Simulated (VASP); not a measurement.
## SrMo: single point with PBE

SrMo:

```
Sr Mo
1.0
     2.76920   -5.96704    0.00000
     2.76920    5.96704    0.00000
     0.00000    0.00000    3.62455
Sr Mo
2 2
Direct
  0.63994 0.36006 0.75000
  0.36006 0.63994 0.25000
  0.93607 0.06393 0.75000
  0.06393 0.93607 0.25000
```

```json
{
  "Program": "VASP 6.6.1",
  "Task": "single point",
  "Functional": "PBE",
  "Potentials or basis": "VASP PAW PBE potentials, release 64 (Sr_sv, Mo_sv)",
  "Cutoff": "520 eV",
  "k mesh": "4 × 4 × 6",
  "Occupations": "gaussian, width 0.1 eV",
  "Spin": "no spin polarisation"
}
```

The pressure is 0.2 GPa and the largest force is 0.071 eV/Å. The band gap on the k mesh is zero (bands 24 and 25 overlap by 0.31 eV).

Forces on the atoms (eV/Å):
```
Sr   0.000  0.005  0.000
Sr   0.000 -0.005  0.000
Mo   0.000  0.071  0.000
Mo   0.000 -0.071  0.000
```

Stress tensor (GPa, compression positive):
```
0.11 0.00 0.00
0.00 0.26 0.00
0.00 0.00 0.29
```

Levels at points of the mesh, in eV from the Fermi level:
```csv
k point,band 20,band 21,band 22,band 23,band 24,band 25,band 26,band 27,band 28,band 29
"(0.00, 0.00, 0.00)",-1.82,-1.19,-1.18,-0.96,-0.10,0.22,0.26,1.45,1.81,2.49
"(0.50, 0.00, 0.00)",-1.81,-1.67,-1.29,-1.25,-1.09,0.24,0.78,1.23,1.32,2.21
"(0.50, 0.50, 0.00)",-2.33,-1.79,-1.52,-1.22,0.28,0.35,1.05,1.43,1.54,1.93
"(0.00, 0.00, 0.50)",-1.91,-1.19,-1.19,-0.47,-0.47,0.12,0.12,1.42,1.42,2.39
"(0.50, 0.00, 0.50)",-1.50,-1.34,-1.34,-0.25,-0.25,0.80,0.80,1.20,1.20,2.03
"(0.50, 0.50, 0.50)",-1.84,-0.89,-0.89,-0.47,-0.47,0.22,0.22,0.33,0.33,3.04
```

Run time: 3.3 min on 1 thread of Intel Xeon 8259CL, with other jobs on the host, peak memory 0.3 GiB.
